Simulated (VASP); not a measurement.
# Al2Cu (I4/mcm) in VASP: single point with LDA

Aim: the single point of Al2Cu with LDA.

Program: VASP 6.6.1. These are calculated values, not measurements. Logs are shortened: lines on timing, memory, paths and dates and some standing lists are left out, and cuts for length are marked.

## (1) The cell of the first run

The structure is tetragonal, space group I4/mcm (No. 140). The conventional cell has a = 6.067 Å, b = 6.067 Å, c = 4.877 Å, α = 90.00°, β = 90.00°, γ = 90.00°. Within 3.4 Å of Al (site symmetry m2m) lie 4 Cu at 2.59 Å and 11 Al at 2.71 to 3.23 Å. Within 3.2 Å of Cu (site symmetry 422) lie 2 Cu at 2.44 Å and 8 Al at 2.59 Å.

## (2) Single point, LDA

The input, INCAR:

```
PREC = Accurate
ENCUT = 600
EDIFF = 1E-6
ISMEAR = -1
SIGMA = 0.1
LREAL = False
LASPH = True
NELM = 120
ALGO = Normal
ISIF = 2
LWAVE = False
LCHARG = False
GGA = CA
NBANDS = 26
GGA_COMPAT = False
```

The input, KPOINTS:

```
Automatic mesh
0
Gamma
  6 6 6
```

The input, POSCAR:

```
Al2Cu
1.0
   -3.0335000000      3.0335000000      2.4385000000
    3.0335000000     -3.0335000000      2.4385000000
    3.0335000000      3.0335000000     -2.4385000000
Al Cu
4 2
Direct
    0.6581000000      0.1581000000      0.8162000000
    0.1581000000      0.3419000000      0.5000000000
    0.3419000000      0.8419000000      0.1838000000
    0.8419000000      0.6581000000      0.5000000000
    0.2500000000      0.2500000000      0.0000000000
    0.7500000000      0.7500000000      0.0000000000
```

Potentials or basis: VASP PAW LDA potentials, release 64 (Al, Cu).

The run is started by

```console
> cat potpaw_LDA.64/Al/POTCAR potpaw_LDA.64/Cu/POTCAR > POTCAR
> mpirun -np 1 vasp_std > vasp.out
```

OUTCAR:

```text
PREC = Accurate
   ENCUT = 600
   EDIFF = 1E-6
   ISMEAR = -1
   LREAL = False
   LASPH = True
   NELM = 120
   ISIF = 2
   GGA = CA

 ion  position               nearest neighbor table
   1  0.658  0.158  0.816-   5 2.59   6 2.59   5 2.59   6 2.59   3 2.71   3 2.90   3 2.90   2 3.10
                             4 3.10   4 3.10   2 3.10   2 3.23   4 3.23   4 3.23   2 3.23
   2  0.158  0.342  0.500-   5 2.59   5 2.59   6 2.59   6 2.59   4 2.71   4 2.90   4 2.90   1 3.10
                             3 3.10   1 3.10   3 3.10   1 3.23   3 3.23   3 3.23   1 3.23
   3  0.342  0.842  0.184-   5 2.59   6 2.59   5 2.59   6 2.59   1 2.71   1 2.90   1 2.90   4 3.10
                             2 3.10   2 3.10   4 3.10   4 3.23   2 3.23   4 3.23   2 3.23
   4  0.842  0.658  0.500-   6 2.59   6 2.59   5 2.59   5 2.59   2 2.71   2 2.90   2 2.90   1 3.10
                             3 3.10   1 3.10   3 3.10   1 3.23   3 3.23   1 3.23   3 3.23
   5  0.250  0.250  0.000-   6 2.44   6 2.44   1 2.59   3 2.59   1 2.59   3 2.59   2 2.59   2 2.59
                             4 2.59   4 2.59
   6  0.750  0.750  0.000-   5 2.44   5 2.44   1 2.59   3 2.59   1 2.59   3 2.59   4 2.59   4 2.59
                             2 2.59   2 2.59

  LATTYP: Found a body centered tetragonal cell.
 ALAT       =     6.0670000000
 C/A-ratio  =     0.8038569309

  Lattice vectors:

 A1 = (  -3.0335000000,   3.0335000000,   2.4385000000)
 A2 = (   3.0335000000,  -3.0335000000,   2.4385000000)
 A3 = (   3.0335000000,   3.0335000000,  -2.4385000000)

Analysis of symmetry for initial positions (statically):
=====================================================================
 Subroutine PRICEL returns:
 Original cell was already a primitive cell.

 Routine SETGRP: Setting up the symmetry group for a
 body centered tetragonal supercell.

 Subroutine GETGRP returns: Found 16 space group operations
 (whereof  8 operations were pure point group operations)
 out of a pool of 16 trial point group operations.

The static configuration has the point symmetry C_4h.
 The point group associated with its full space group is D_4h.

Analysis of symmetry for dynamics (positions and initial velocities):
=====================================================================
 Subroutine PRICEL returns:
 Original cell was already a primitive cell.

 Routine SETGRP: Setting up the symmetry group for a
 body centered tetragonal supercell.

 Subroutine GETGRP returns: Found 16 space group operations
 (whereof  8 operations were pure point group operations)
 out of a pool of 16 trial point group operations.

The dynamic configuration has the point symmetry C_4h.
 The point group associated with its full space group is D_4h.

 Subroutine INISYM returns: Found 16 space group operations
 (whereof  8 operations are pure point group operations),
 and found     1 'primitive' translations

----------------------------------------------------------------------------------------

                                     Primitive cell

  volume of cell :      89.7575

  direct lattice vectors                    reciprocal lattice vectors
    -3.033500000  3.033500000  2.438500000     0.000000000  0.164826108  0.205044084
     3.033500000 -3.033500000  2.438500000     0.164826108  0.000000000  0.205044084
     3.033500000  3.033500000 -2.438500000     0.164826108  0.164826108  0.000000000

  length of vectors
     4.934625290  4.934625290  4.934625290     0.263079309  0.263079309  0.233099318

  position of ions in fractional coordinates (direct lattice)
     0.658100000  0.158100000  0.816200000
     0.158100000  0.341900000  0.500000000
     0.341900000  0.841900000  0.183800000
     0.841900000  0.658100000  0.500000000
     0.250000000  0.250000000  0.000000000
     0.750000000  0.750000000  0.000000000

  ion indices of the primitive-cell ions
   primitive index   ion index
                 1           1
                 2           2
                 3           3
                 4           4
                 5           5
                 6           6

----------------------------------------------------------------------------------------

 KPOINTS: Automatic mesh

Automatic generation of k-mesh.
 Grid dimensions read from file:
 generate k-points for:    6    6    6

 Generating k-lattice:

  Cartesian coordinates                     Fractional coordinates (reciprocal lattice)
     0.000000000  0.027471018  0.034174014     0.166666667 -0.000000000  0.000000000
     0.027471018  0.000000000  0.034174014    -0.000000000  0.166666667  0.000000000
     0.027471018  0.027471018  0.000000000     0.000000000  0.000000000  0.166666667

  Length of vectors
     0.043846551  0.043846551  0.038849886

  Shift w.r.t. Gamma in fractional coordinates (k-lattice)
     0.000000000  0.000000000  0.000000000

 Subroutine IBZKPT returns following result:
 ===========================================

 Found     30 irreducible k-points:

 Following reciprocal coordinates:
            Coordinates               Weight
  0.000000  0.000000  0.000000      1.000000
  0.166667 -0.000000  0.000000      8.000000
  0.333333 -0.000000  0.000000      8.000000
  0.500000 -0.000000  0.000000      4.000000
  0.166667  0.166667  0.000000      8.000000
  0.333333  0.166667  0.000000     16.000000
[... 16 lines left out ...]
 -0.333333 -0.333333  0.166667      8.000000
 -0.166667 -0.333333  0.166667      8.000000
 [... further k-points ...]
   k-points           NKPTS =     30   k-points in BZ     NKDIM =     30   number of bands    NBANDS=     26
   number of dos      NEDOS =    301   number of ions     NIONS =      6
   total plane-waves  NPLWV =  64000
   dimension x,y,z NGX =    40 NGY =   40 NGZ =   40
   dimension x,y,z NGXF=    80 NGYF=   80 NGZF=   80
   ions per type =               4   2
   NGX,Y,Z   is equivalent  to a cutoff of  13.48, 13.48, 13.48 a.u.
   NGXF,Y,Z  is equivalent  to a cutoff of  26.95, 26.95, 26.95 a.u.
 SYSTEM =  unknown system
   PREC   = accura    normal or accurate (medium, high low for compatibility)
   ISTART =      0    job   : 0-new  1-cont  2-samecut
   ICHARG =      2    charge: 1-file 2-atom 10-const
   ISPIN  =      1    spin polarized calculation?
   LNONCOLLINEAR =      F non collinear calculations
   LSORBIT =      F    spin-orbit coupling
   LASPH  =      T    aspherical Exc in radial PAW
   ENCUT  =  600.0 eV  44.10 Ry    6.64 a.u.   9.86  9.86  9.86*2*pi/ulx,y,z
   NELM   =    120;   NELMIN=  2; NELMDL= -5     # of ELM steps
   EDIFF  = 0.1E-05   stopping-criterion for ELM
   LREAL  =      F    real-space projection
   EDIFFG = 0.1E-04   stopping-criterion for IOM
   NSW    =      0    number of steps for IOM
   IBRION =     -1    ionic relax: 0-MD 1-quasi-New 2-CG
   NFREE  =      0    steps in history (QN), initial steepest desc. (CG)
   ISIF   =      2    stress and relaxation
   ISYM   =      2    0-nonsym 1-usesym 2-fastsym
   POTIM  = 0.5000    time-step for ionic-motion
   TEBEG  =    0.0;   TEEND  =   0.0 temperature during run
   PSTRESS=    0.0 pullay stress
   NELECT =      34.0000    total number of electrons
   NUPDOWN=      -1.0000    fix difference up-down
   EMIN   =  10.00;   EMAX   =-10.00  energy-range for DOS
   EFERMI =   0.00;   METHOD = LEGACY
   ISMEAR =    -1;   SIGMA  =   0.10  broadening in eV -4-tet -1-fermi 0-gaus
   EFERMI_NEDOS =   21; number of points for ismear=-14 and -15
   IALGO  =     38    algorithm
   IMIX   =      4    mixing-type and parameters
     AMIX     =   0.40;   BMIX     =  1.00
     AMIX_MAG =   1.60;   BMIX_MAG =  1.00
  volume/ion in A,a.u.               =      14.96       100.95
  Fermi-wavevector in a.u.,A,eV,Ry     =   1.184525  2.238428 19.090326  1.403099
  Thomas-Fermi vector in A             =   2.320737
   LORBIT       =      0    0 simple, 1 ext, 2 COOP (PROOUT), +10 PAW based schemes
   GGA     = CA    functional components
   LHFCALC =     F    Hartree Fock is set to
   AEXX    =    0.0000 exact exchange contribution
   IVDW    =     0    specifies the selected vdW correction
   LEPSILON=     F    determine dielectric tensor
   LRPA    =     F    only Hartree local field effects (RPA)
 non-spin polarized calculation
  energy-cutoff  :      600.00
  volume of cell :       89.76
 maximum number of plane-waves:      3020
   NGX = 19   NGY = 19   NGZ = 19

 number of electron      33.9999978 magnetization

 Free energy of the ion-electron system (eV)
  ---------------------------------------------------
  ext. energy  EPLUGINS =         0.00000000
  ---------------------------------------------------
  free energy    TOTEN  =       -27.26099231 eV

  energy without entropy =      -27.19983798  energy(sigma->0) =      -27.23041515

 E-fermi :   7.6420     XC(G=0): -11.0416

 val. band max:        7.6138990299   @ k =   0.1667   0.1667   0.1667
 cond. band min:       7.7029462089   @ k =   0.1667  -0.0000   0.0000
 fundamental gap:      0.0890471790
 Fermi energy:         7.6420023103

 k-point     1 :       0.0000    0.0000    0.0000
  band No.  band energies     occupation
      1      -2.9725      2.00000
      2       2.3927      2.00000
      3       2.5856      2.00000
      4       2.5856      2.00000
      5       2.5911      2.00000
      6       3.4787      2.00000
[... 18 lines left out ...]
     25      12.9184      0.00000
     26      13.4935      0.00000

 k-point     2 :       0.1667   -0.0000    0.0000
  band No.  band energies     occupation
      1      -2.6836      2.00000
      2       2.3738      2.00000
      3       2.4814      2.00000
      4       2.5742      2.00000
      5       2.6558      2.00000
      6       3.4289      2.00000
[... 18 lines left out ...]
     25      13.2353      0.00000
[... 608 lines left out ...]
     25      14.1470      0.00000
     26      15.8364      0.00000

 k-point    24 :      -0.1667   -0.3333    0.1667
  band No.  band energies     occupation
      1      -1.3010      2.00000
      2       1.1650      2.00000
      3       2.0274      2.00000
      4       2.3438      2.00000
      5       2.8999      2.00000
      6       2.9579      2.00000
[... 18 lines left out ...]
     25      14.8899      0.00000
     26      14.9421      0.00000

 [... further k-points ...]

------------------------ aborting loop because EDIFF is reached ----------------------------------------

  FORCE on cell =-STRESS in cart. coord.  units (eV):
  Direction    XX          YY          ZZ          XY          YZ          ZX
  --------------------------------------------------------------------------------------
  -------------------------------------------------------------------------------------
  Total       -3.6928524     -3.6928524     -2.9187724      0.0000000      0.0000000      0.0000000
  in kB      -65.9176598    -65.9176598    -52.1002815      0.0000000      0.0000000      0.0000000
  external PRESSURE =     -61.3118671 kB  Pullay stress =       0.0000000 kB

 VOLUME and BASIS-vectors are now :
 -----------------------------------------------------------------------------
  energy-cutoff  :      600.00
  volume of cell :       89.76
      direct lattice vectors                 reciprocal lattice vectors
    -3.033500000  3.033500000  2.438500000     0.000000000  0.164826108  0.205044084
     3.033500000 -3.033500000  2.438500000     0.164826108  0.000000000  0.205044084
     3.033500000  3.033500000 -2.438500000     0.164826108  0.164826108  0.000000000

 POSITION                                       TOTAL-FORCE (eV/Angst)
 -----------------------------------------------------------------------------------
      0.95919      3.99269     -0.00000         0.085908      0.085908      0.000000
      2.07431      0.95919      0.00000        -0.085908      0.085908     -0.000000
      2.07431     -0.95919      2.43850        -0.085908     -0.085908     -0.000000
      0.95919      2.07431      2.43850         0.085908     -0.085908      0.000000
      0.00000      0.00000      1.21925         0.000000      0.000000      0.000000
      0.00000      0.00000      3.65775         0.000000      0.000000      0.000000
 -----------------------------------------------------------------------------------
    total drift:                               -0.000000     -0.000000      0.000000

  FREE ENERGIE OF THE ION-ELECTRON SYSTEM (eV)
  ---------------------------------------------------
  free  energy   TOTEN  =       -27.2609923077 eV

  energy  without entropy=      -27.1998379848  energy(sigma->0) =      -27.23041515
```

It took 1.7 min on 1 thread of Intel Xeon (Emerald Rapids), shared host; peak memory 0.24 GiB.

What came out:

```yaml
Free_energy: -27.2610 eV
Pressure: -6.1 GPa
Largest_force: 0.121 eV/Å
Band_gap_on_the_k_mesh: zero (bands 17 and 18 overlap by 3.99 eV)
```

Forces on the atoms (eV/Å):
```
Al   0.086  0.086  0.000
Al  -0.086  0.086  0.000
Al  -0.086 -0.086  0.000
Al   0.086 -0.086  0.000
Cu   0.000  0.000  0.000
Cu   0.000  0.000  0.000
```

Caveat: the cell stands under tension.

The gap in the log of VASP goes by the Fermi energy; the results here count the filled bands.